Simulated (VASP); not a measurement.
# AlC (F-43m) in VASP: notebook

Runs on AlC. Level: PBE. Tasks: single point, relaxation of cell and atoms.

Everything below comes from runs of VASP 6.6.1. Logs are shortened: lines on timing, memory, paths and dates and some standing lists are left out, and cuts for length are marked.

### 1 The cell of the first run

It takes space group F-43m (No. 216, cubic). The conventional cell has a = 4.661 Å, b = 4.661 Å, c = 4.661 Å, α = 90.00°, β = 90.00°, γ = 90.00°. Within 2.7 Å of Al (site symmetry -43m) lie 4 C at 2.02 Å. Within 2.7 Å of C (site symmetry -43m) lie 4 Al at 2.02 Å.

The cell was generated, and may not be a known phase.

### 2 Single point, PBE

INCAR

```
  ALGO = Normal
  EDIFF = 1E-6
  ENCUT = 600
  GGA = PE
  GGA_COMPAT = False
  ISIF = 2
  ISMEAR = 0
  LASPH = True
  LCHARG = True
  LELF = True
  LREAL = False
  LVHAR = True
  LWAVE = False
  NBANDS = 10
  NELM = 120
  PREC = Accurate
  SIGMA = 0.1
```

KPOINTS

```
k-points
0
Gamma
  6 6 6
```

POSCAR

```
AlC
1.0
    0.0000000000      2.3303897941      2.3303897941
    2.3303897941      0.0000000000      2.3303897941
    2.3303897941      2.3303897941      0.0000000000
Al C
1 1
Direct
    0.0000000000      0.0000000000      0.0000000000
    0.2500000000      0.2500000000      0.2500000000
```

Potentials or basis: VASP PAW PBE potentials, release 64 (Al, C).

The run is started by

```
> cat potpaw_PBE.64/Al/POTCAR potpaw_PBE.64/C/POTCAR > POTCAR
> mpirun -np 1 vasp_std > vasp.out
```

OUTCAR:

```text
EDIFF = 1E-6
   ENCUT = 600
   GGA = PE
   ISIF = 2
   ISMEAR = 0
   LASPH = True
   LREAL = False
   NELM = 120
   PREC = Accurate

 ion  position               nearest neighbor table
   1  0.000  0.000  0.000-   2 2.02   2 2.02   2 2.02   2 2.02
   2  0.250  0.250  0.250-   1 2.02   1 2.02   1 2.02   1 2.02

  LATTYP: Found a face centered cubic cell.
 ALAT       =     4.6607795882

  Lattice vectors:

 A1 = (   0.0000000000,   2.3303897941,   2.3303897941)
 A2 = (   2.3303897941,   0.0000000000,   2.3303897941)
 A3 = (   2.3303897941,   2.3303897941,   0.0000000000)

Analysis of symmetry for initial positions (statically):
=====================================================================
 Subroutine PRICEL returns:
 Original cell was already a primitive cell.

 Routine SETGRP: Setting up the symmetry group for a
 face centered cubic supercell.

 Subroutine GETGRP returns: Found 24 space group operations
 (whereof 24 operations were pure point group operations)
 out of a pool of 48 trial point group operations.

The static configuration has the point symmetry T_d .

Analysis of symmetry for dynamics (positions and initial velocities):
=====================================================================
 Subroutine PRICEL returns:
 Original cell was already a primitive cell.

 Routine SETGRP: Setting up the symmetry group for a
 face centered cubic supercell.

 Subroutine GETGRP returns: Found 24 space group operations
 (whereof 24 operations were pure point group operations)
 out of a pool of 48 trial point group operations.

The dynamic configuration has the point symmetry T_d .

 Subroutine INISYM returns: Found 24 space group operations
 (whereof 24 operations are pure point group operations),
 and found     1 'primitive' translations

----------------------------------------------------------------------------------------

                                     Primitive cell

  volume of cell :      25.3114

  direct lattice vectors                    reciprocal lattice vectors
     0.000000000  2.330389794  2.330389794    -0.214556381  0.214556381  0.214556381
     2.330389794  0.000000000  2.330389794     0.214556381 -0.214556381  0.214556381
     2.330389794  2.330389794  0.000000000     0.214556381  0.214556381 -0.214556381

  length of vectors
     3.295668852  3.295668852  3.295668852     0.371622553  0.371622553  0.371622553

  position of ions in fractional coordinates (direct lattice)
     0.000000000  0.000000000  0.000000000
     0.250000000  0.250000000  0.250000000

  ion indices of the primitive-cell ions
   primitive index   ion index
                 1           1
                 2           2

----------------------------------------------------------------------------------------

 KPOINTS: k-points

Automatic generation of k-mesh.
 Grid dimensions read from file:
 generate k-points for:    6    6    6

 Generating k-lattice:

  Cartesian coordinates                     Fractional coordinates (reciprocal lattice)
    -0.035759397  0.035759397  0.035759397     0.166666667  0.000000000  0.000000000
     0.035759397 -0.035759397  0.035759397     0.000000000  0.166666667  0.000000000
     0.035759397  0.035759397 -0.035759397     0.000000000  0.000000000  0.166666667

  Length of vectors
     0.061937092  0.061937092  0.061937092

  Shift w.r.t. Gamma in fractional coordinates (k-lattice)
     0.000000000  0.000000000  0.000000000

 Subroutine IBZKPT returns following result:
 ===========================================

 Found     16 irreducible k-points:

 Following reciprocal coordinates:
            Coordinates               Weight
  0.000000  0.000000  0.000000      1.000000
  0.166667  0.000000  0.000000      8.000000
  0.333333  0.000000  0.000000      8.000000
  0.500000  0.000000  0.000000      4.000000
  0.166667  0.166667  0.000000      6.000000
  0.333333  0.166667  0.000000     24.000000
[... 8 lines left out ...]
 -0.333333  0.333333  0.166667     24.000000
 -0.333333  0.500000  0.166667     12.000000
   k-points           NKPTS =     16   k-points in BZ     NKDIM =     16   number of bands    NBANDS=     10
   number of dos      NEDOS =    301   number of ions     NIONS =      2
   total plane-waves  NPLWV =  21952
   dimension x,y,z NGX =    28 NGY =   28 NGZ =   28
   dimension x,y,z NGXF=    56 NGYF=   56 NGZF=   56
   ions per type =               1   1
   NGX,Y,Z   is equivalent  to a cutoff of  14.12, 14.12, 14.12 a.u.
   NGXF,Y,Z  is equivalent  to a cutoff of  28.25, 28.25, 28.25 a.u.
 SYSTEM =  unknown system
   PREC   = accura    normal or accurate (medium, high low for compatibility)
   ISTART =      0    job   : 0-new  1-cont  2-samecut
   ICHARG =      2    charge: 1-file 2-atom 10-const
   ISPIN  =      1    spin polarized calculation?
   LNONCOLLINEAR =      F non collinear calculations
   LSORBIT =      F    spin-orbit coupling
   LASPH  =      T    aspherical Exc in radial PAW
   ENCUT  =  600.0 eV  44.10 Ry    6.64 a.u.   6.58  6.58  6.58*2*pi/ulx,y,z
   NELM   =    120;   NELMIN=  2; NELMDL= -5     # of ELM steps
   EDIFF  = 0.1E-05   stopping-criterion for ELM
   LREAL  =      F    real-space projection
   EDIFFG = 0.1E-04   stopping-criterion for IOM
   NSW    =      0    number of steps for IOM
   IBRION =     -1    ionic relax: 0-MD 1-quasi-New 2-CG
   NFREE  =      0    steps in history (QN), initial steepest desc. (CG)
   ISIF   =      2    stress and relaxation
   ISYM   =      2    0-nonsym 1-usesym 2-fastsym
   POTIM  = 0.5000    time-step for ionic-motion
   TEBEG  =    0.0;   TEEND  =   0.0 temperature during run
   PSTRESS=    0.0 pullay stress
   NELECT =       7.0000    total number of electrons
   NUPDOWN=      -1.0000    fix difference up-down
   EMIN   =  10.00;   EMAX   =-10.00  energy-range for DOS
   EFERMI =   0.00;   METHOD = LEGACY
   ISMEAR =     0;   SIGMA  =   0.10  broadening in eV -4-tet -1-fermi 0-gaus
   EFERMI_NEDOS =   21; number of points for ismear=-14 and -15
   IALGO  =     38    algorithm
   IMIX   =      4    mixing-type and parameters
     AMIX     =   0.40;   BMIX     =  1.00
     AMIX_MAG =   1.60;   BMIX_MAG =  1.00
  volume/ion in A,a.u.               =      12.66        85.40
  Fermi-wavevector in a.u.,A,eV,Ry     =   1.066602  2.015585 15.478521  1.137639
  Thomas-Fermi vector in A             =   2.202191
   LORBIT       =      0    0 simple, 1 ext, 2 COOP (PROOUT), +10 PAW based schemes
   GGA     = PE    functional components
   LHFCALC =     F    Hartree Fock is set to
   AEXX    =    0.0000 exact exchange contribution
   IVDW    =     0    specifies the selected vdW correction
   LEPSILON=     F    determine dielectric tensor
   LRPA    =     F    only Hartree local field effects (RPA)
 non-spin polarized calculation
 Gauss-broadening in eV      SIGMA  =   0.10
  energy-cutoff  :      600.00
  volume of cell :       25.31
 maximum number of plane-waves:       869
 NGX is ok and might be reduce to    28

 number of electron       7.0000000 magnetization

 Free energy of the ion-electron system (eV)
  ---------------------------------------------------
  ext. energy  EPLUGINS =         0.00000000
  ---------------------------------------------------
  free energy    TOTEN  =       -11.73504371 eV

  energy without entropy =      -11.72167912  energy(sigma->0) =      -11.72836141

 E-fermi :   4.7451     XC(G=0): -10.2618

 val. band max:        4.7121890435   @ k =   0.3333   0.1667   0.0000
 cond. band min:       5.1128523655   @ k =  -0.3333   0.1667   0.0000
 fundamental gap:      0.4006633220
 Fermi energy:         4.7451030002

 k-point     1 :       0.0000    0.0000    0.0000
  band No.  band energies     occupation
      1      -7.2843      2.00000
      2       5.7763      0.00000
      3       5.7763      0.00000
      4       5.7763      0.00000
      5      10.5440      0.00000
      6      14.8181      0.00000
      7      14.8181      0.00000
      8      14.8181      0.00000
      9      20.0991      0.00000
     10      20.0991      0.00000

 k-point     2 :       0.1667    0.0000    0.0000
  band No.  band energies     occupation
      1      -6.8567      2.00000
      2       3.9942      2.00000
      3       5.5990      0.00000
      4       5.5990      0.00000
      5      11.4977      0.00000
      6      14.4952      0.00000
      7      15.1178      0.00000
      8      15.1178      0.00000
      9      18.5670      0.00000
     10      18.5670      0.00000

 k-point     3 :       0.3333    0.0000    0.0000
  band No.  band energies     occupation
      1      -5.7091      2.00000
      2       1.1302      2.00000
      3       5.2949      0.00000
      4       5.2949      0.00000
      5      11.7765      0.00000
      6      14.5409      0.00000
      7      14.5409      0.00000
      8      14.6690      0.00000
      9      19.9233      0.00000
     10      19.9234      0.00000

 k-point     4 :       0.5000    0.0000    0.0000
  band No.  band energies     occupation
      1      -4.7772      2.00000
      2      -0.4600      2.00000
      3       5.1625      0.00000
      4       5.1625      0.00000
      5      11.6488      0.00000
      6      14.0674      0.00000
      7      14.0674      0.00000
      8      14.6822      0.00000
      9      20.7220      0.00000
     10      22.5378      0.00000
[... 118 lines left out ...]
 k-point    14 :       0.5000    0.3333    0.1667
  band No.  band energies     occupation
      1      -4.8163      2.00000
      2       1.3132      2.00000
      3       3.0574      2.00000
      4       4.2752      2.00000
      5      10.9556      0.00000
      6      14.0120      0.00000
      7      14.5456      0.00000
      8      17.0287      0.00000
      9      18.6018      0.00000
     10      22.2888      0.00000

 k-point    15 :      -0.3333    0.3333    0.1667
  band No.  band energies     occupation
      1      -4.1068      2.00000
      2       0.6501      2.00000
      3       2.4848      2.00000
      4       3.7833      2.00000
      5      11.0085      0.00000
      6      13.9630      0.00000
      7      15.8010      0.00000
      8      16.5583      0.00000
      9      19.1940      0.00000
     10      21.3366      0.00000

 k-point    16 :      -0.3333    0.5000    0.1667
  band No.  band energies     occupation
      1      -3.8371      2.00000
      2       0.8821      2.00000
      3       2.6200      2.00000
      4       2.8700      2.00000
      5       9.9443      0.00000
      6      13.5585      0.00000
      7      16.5415      0.00000
      8      17.0594      0.00000
      9      19.6162      0.00000
     10      22.5457      0.00000

------------------------ aborting loop because EDIFF is reached ----------------------------------------

  FORCE on cell =-STRESS in cart. coord.  units (eV):
  Direction    XX          YY          ZZ          XY          YZ          ZX
  --------------------------------------------------------------------------------------
  -------------------------------------------------------------------------------------
  Total       -0.0601999     -0.0601999     -0.0601999      0.0000000      0.0000000     -0.0000000
  in kB       -3.8105766     -3.8105766     -3.8105766      0.0000000      0.0000000     -0.0000000
  external PRESSURE =      -3.8105766 kB  Pullay stress =       0.0000000 kB

 VOLUME and BASIS-vectors are now :
 -----------------------------------------------------------------------------
  energy-cutoff  :      600.00
  volume of cell :       25.31
      direct lattice vectors                 reciprocal lattice vectors
     0.000000000  2.330389794  2.330389794    -0.214556381  0.214556381  0.214556381
     2.330389794  0.000000000  2.330389794     0.214556381 -0.214556381  0.214556381
     2.330389794  2.330389794  0.000000000     0.214556381  0.214556381 -0.214556381

 POSITION                                       TOTAL-FORCE (eV/Angst)
 -----------------------------------------------------------------------------------
      0.00000      0.00000      0.00000         0.000000      0.000000      0.000000
      1.16519      1.16519      1.16519        -0.000000     -0.000000     -0.000000
 -----------------------------------------------------------------------------------
    total drift:                                0.000000      0.000000      0.000000

  FREE ENERGIE OF THE ION-ELECTRON SYSTEM (eV)
  ---------------------------------------------------
  free  energy   TOTEN  =       -11.7350437069 eV

  energy  without entropy=      -11.7216791163  energy(sigma->0) =      -11.72836141
```

It took 5.6 s on 1 thread of Intel Xeon (Emerald Rapids), shared host; peak memory 0.15 GiB.

Results:

- Free energy: -11.7350 eV
- Pressure: -0.4 GPa
- Band gap on the k mesh: zero (an odd number of electrons rules out a gap without spin polarisation)

Caveat: the k points lie up to 0.39 Å⁻¹ apart, too coarse for converged energies and pressures of a metal; an odd number of electrons without spin polarisation forces a metal; a magnetic or distorted state may lie lower.

### 3 Relaxation of cell and atoms, PBE

This run uses another cell than the first one, of 15.14 Å³/atom.

INCAR

```
SYSTEM = AlC
PREC = Accurate
ENCUT = 600
EDIFF = 1E-7
ISMEAR = 0
SIGMA = 0.1
LREAL = .FALSE.
LASPH = .TRUE.
NELM = 120
ALGO = Normal
ISIF = 3
LWAVE = .FALSE.
LCHARG = .FALSE.
GGA = PE
IBRION = 2
NSW = 90
EDIFFG = -0.04
GGA_COMPAT = .FALSE.
NELMIN = 4
```

KPOINTS

```
Automatic mesh
0
G
  6 6 6
  0 0 0
```

POSCAR

```
AlC
1.0
    0.0000000000      2.4739813400      2.4739813400
    2.4739813400      0.0000000000      2.4739813400
    2.4739813400      2.4739813400      0.0000000000
Al C
1 1
Direct
    0.0000000000      0.0000000000      0.0000000000
    0.2500000000      0.2500000000      0.2500000000
```

Potentials or basis: VASP PAW PBE potentials, release 64 (Al, C).

The run is started by

```
> cat potpaw_PBE.64/Al/POTCAR potpaw_PBE.64/C/POTCAR > POTCAR
> mpirun -np 1 vasp_std > vasp.out
```

Wall time 19 s (1 thread of Intel Xeon 8481C, shared host); peak memory 0.15 GiB.

The run converged. Its results:

* Free energy: -11.7386 eV
* Relaxed volume: 12.61 Å³/atom
* Relaxed cell: a = 3.292 Å, b = 3.292 Å, c = 3.292 Å, α = 60.00°, β = 60.00°, γ = 60.00°
* Space group after relaxing (to 0.1 Å): F-43m (No. 216)
* Energy gained by relaxing: 158.7 meV/atom
* Ionic steps: 3
* Pressure after relaxing: 0.0 GPa
* Band gap on the k mesh: zero (an odd number of electrons rules out a gap without spin polarisation)

Step by step:
| step | energy change (eV) | largest force (eV/Å) | pressure (GPa) | volume (Å³) |
| --- | --- | --- | --- | --- |
| 1 | 0.0000 | 0.0000 | -17.27 | 30.28 |
| 2 | -0.2721 | 0.0000 | 9.83 | 23.68 |
| 3 | -0.3174 | 0.0000 | 0.05 | 25.23 |

Final structure:
```cif
data_structure
_symmetry_space_group_name_H-M 'P 1'
_symmetry_Int_Tables_number 1
_cell_length_a 3.2919
_cell_length_b 3.2919
_cell_length_c 3.2919
_cell_angle_alpha 60.000
_cell_angle_beta 60.000
_cell_angle_gamma 60.000
_cell_volume 25.23
loop_
_atom_site_label
_atom_site_type_symbol
_atom_site_fract_x
_atom_site_fract_y
_atom_site_fract_z
_atom_site_occupancy
Al1 Al 0.00000 0.00000 0.00000 1
C1 C 0.25000 0.25000 0.25000 1
```

Levels at points of the mesh, in eV from the Fermi level:
```tsv
k point	band 2	band 3	band 4	band 5	band 6	band 7
(0.00, 0.00, 0.00)	1.03	1.03	1.03	5.83	10.10	10.10
(0.50, 0.00, 0.00)	-5.22	0.42	0.42	6.93	9.34	9.34
(0.50, 0.50, 0.00)	-4.40	-1.06	-1.06	3.22	6.77	13.78
```

Caveat: the k points lie up to 0.39 Å⁻¹ apart in the final cell, too coarse for converged energies and pressures of a metal; the volume moved by over 15 % at a fixed basis, so the end points are rough; an odd number of electrons without spin polarisation forces a metal; a magnetic or distorted state may lie lower.

(Part 1 of 2 ends here.)

The gap in the log of VASP goes by the Fermi energy; the results here count the filled bands.